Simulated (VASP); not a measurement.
Here is a VASP 6.6.1 calculation.

The input INCAR:

```
PREC = Accurate ; ENCUT = 500
EDIFF = 1E-6 ; ISMEAR = -1
SIGMA = 0.08 ; LREAL = F
LASPH = T ; NELM = 120
ALGO = Normal ; ISIF = 2
LWAVE = F ; LCHARG = F
GGA = CA ; NBANDS = 14
GGA_COMPAT = F
```

The input KPOINTS:

```
Automatic mesh
0
Gamma
  17 17 17
```

POSCAR

```
Bi
1.0
   -1.5584774752      1.5584774752      1.5584774752
    1.5584774752     -1.5584774752      1.5584774752
    1.5584774752      1.5584774752     -1.5584774752
Bi
1
Direct
    0.0000000000      0.0000000000      0.0000000000
```

Potentials or basis: VASP PAW LDA potentials, release 64 (Bi_d).

Launch:

```sh
$ cat potpaw_LDA.64/Bi_d/POTCAR > POTCAR
$ mpirun -np 1 vasp_std > vasp.out
```

Question: What does it give for the pressure?

Answer: 201.4 GPa.

Question: What does it give for the band gap on the k mesh?

Answer: Zero (an odd number of electrons rules out a gap without spin polarisation).

Caveat: the cell stands under pressure; spin-orbit coupling is left out, which moves the levels of the heavy elements.

Time and hardware: the LDA single point behind this took 14 s (wall time) on one MPI rank of Intel Xeon 8481C. The host was shared, so the time is rough.
